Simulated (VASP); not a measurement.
SnGe3O8: single point with r2SCAN

Crystal: SnGe3O8.

```
Sn Ge O
1.0
     3.20962   -3.25584    0.00000
     3.20962    3.25584    0.00000
     0.00000    0.00000    5.99255
Sn Ge O
1 3 8
Cartesian
  0.0000 0.0000 0.0000
  3.2096 0.0000 1.5383
  3.2096 0.0000 4.4542
  0.0000 0.0000 2.9963
  1.2780 0.0000 1.5939
  1.2780 0.0000 4.3987
  5.1413 0.0000 1.5939
  5.1413 0.0000 4.3987
  3.2096 -1.1806 0.0000
  3.2096 -1.2591 2.9963
  3.2096 1.1806 0.0000
  3.2096 1.2591 2.9963
```

```json
{
  "Program": "VASP 6.6.1",
  "Task": "single point",
  "Functional": "r2SCAN",
  "Potentials or basis": "VASP PAW PBE potentials, release 64 (Sn_d, Ge_d, O)",
  "Cutoff": "520 eV",
  "k mesh": "6 × 6 × 6",
  "Occupations": "gaussian, width 0.02 eV",
  "Spin": "no spin polarisation"
}
```

| Property | Result |
| --- | --- |
| Pressure | -8.7 GPa |
| Largest force | 0.064 eV/Å |
| Band gap on the k mesh | 1.51 eV |

Forces in eV/Å, atoms in the order of the input:
```
Sn   0.000  0.000  0.000
Ge   0.000  0.000  0.024
Ge   0.000  0.000 -0.024
Ge   0.000  0.000  0.000
O   -0.008  0.000  0.032
O   -0.008  0.000 -0.032
O    0.008  0.000  0.032
O    0.008  0.000 -0.032
O    0.000  0.064  0.000
O    0.000  0.061  0.000
O    0.000 -0.064  0.000
O    0.000 -0.061  0.000
```

Stress tensor (GPa, compression positive):
```
-8.60  0.00  0.00
 0.00 -8.01  0.00
 0.00  0.00 -9.55
```

Levels at points of the mesh, in eV from the valence-band top:
```tsv
k point	band 48	band 49	band 50	band 51	band 52	band 53	band 54	band 55	band 56	band 57
(0.00, 0.00, 0.00)	-1.68	-1.64	-0.82	-0.71	0.00	1.51	6.03	6.19	6.60	6.87
(0.50, 0.00, 0.00)	-1.28	-1.18	-1.16	-0.71	-0.64	4.58	4.97	6.48	6.57	7.83
(0.50, 0.50, 0.00)	-1.25	-1.23	-1.15	-1.10	-0.91	4.44	4.74	5.24	5.31	8.23
(0.00, 0.00, 0.50)	-1.20	-0.96	-0.81	-0.69	-0.38	3.93	4.38	7.06	7.58	9.23
(0.50, 0.00, 0.50)	-1.37	-1.20	-1.13	-0.88	-0.79	5.75	5.83	5.94	6.14	9.25
(0.50, 0.50, 0.50)	-1.27	-1.11	-1.05	-0.97	-0.82	5.01	5.15	5.61	5.63	9.61
```

Wall time 25 min on 1 thread of Oxide Virtual Turin-like Processor, on a shared host, peak memory 0.44 GiB.

Caveat: the cell stands under tension; the PAW data sets were made with another functional, which shifts forces and pressure a little; spin-orbit coupling is left out, which moves the levels of the heavy elements.
